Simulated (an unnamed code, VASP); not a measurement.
Al in VASP and in the unnamed code

Contents of INCAR:

```
SYSTEM = Al
PREC = Accurate
ENCUT = 600
EDIFF = 1E-7
ISMEAR = -1
SIGMA = 0.08
LREAL = .False.
LASPH = .True.
NELM = 80
ALGO = Normal
ISIF = 3
LWAVE = .False.
LCHARG = .False.
GGA = PS
IBRION = 2
NSW = 60
EDIFFG = -0.005
```

Contents of KPOINTS:

```
regular mesh
0
Gamma
  18 18 18
  0 0 0
```

File POSCAR:

```
Al
1.0
    0.0000000000      2.0251003354      2.0251003354
    2.0251003354      0.0000000000      2.0251003354
    2.0251003354      2.0251003354      0.0000000000
Al
1
Direct
    0.0000000000      0.0000000000      0.0000000000
```

Input for the unnamed code:

```yaml
crystal:
  lattice:
    - [0.0, 2.0251003354, 2.0251003354]
    - [2.0251003354, 0.0, 2.0251003354]
    - [2.0251003354, 2.0251003354, 0.0]
  atoms:
    - { symbol: Al, position: [0.0, 0.0, 0.0] }
kpoints:
  mp_grid: { grid: [18, 18, 18] }
scf:
  occupations: { method: fermi_dirac, width: 0.08 }
hamiltonian:
  xc: pbesol
  pseudopotentials: { kind: paw }
output:
  forces: true
  stress: true
  write_density: true
  write_potential: true
  elf: true
  volumetric_format: npy
relax:
  f_tol: 0.005
  max_steps: 40
  cell: {}
```

Alike in both runs: task relaxation of cell and atoms; functional PBEsol; k mesh 18 × 18 × 18; occupations fermi-dirac, width 0.08 eV; no spin polarisation.

|  | VASP | unnamed code |
| --- | --- | --- |
| version | VASP 6.6.1 | unnamed code |
| potentials or method | VASP PAW PBE potentials, release 64 (Al) | PAW with the unnamed code's default frozen-core files, scalar-relativistic |
| plane-wave cutoff (eV) | 600 | 420 |
| valence electrons in the cell | 3 | 3 |

```tsv
	VASP	unnamed code	unnamed code less VASP
relaxed volume (Å³/atom)	16.19	16.19	-0.005
relaxed length of the cell vector where the two differ most in proportion (Å)	2.840	2.839	-0.0003
```

VASP's potentials were made for PBE, not for PBEsol.

Cost of the runs:

- unnamed code: 2 s of wall time on 2 threads of an Arm Neoverse V2, started by `dft run input.yaml --threads 2 --pin off --max-ram 4096MiB --backend cpu --events-out ev --progress --plain --runs-dir out`.

Each time is that of a single run on a host shared with other jobs, which can slow it. The unnamed code's time covers its whole relaxation, of 4 steps. The unnamed code was a development build.
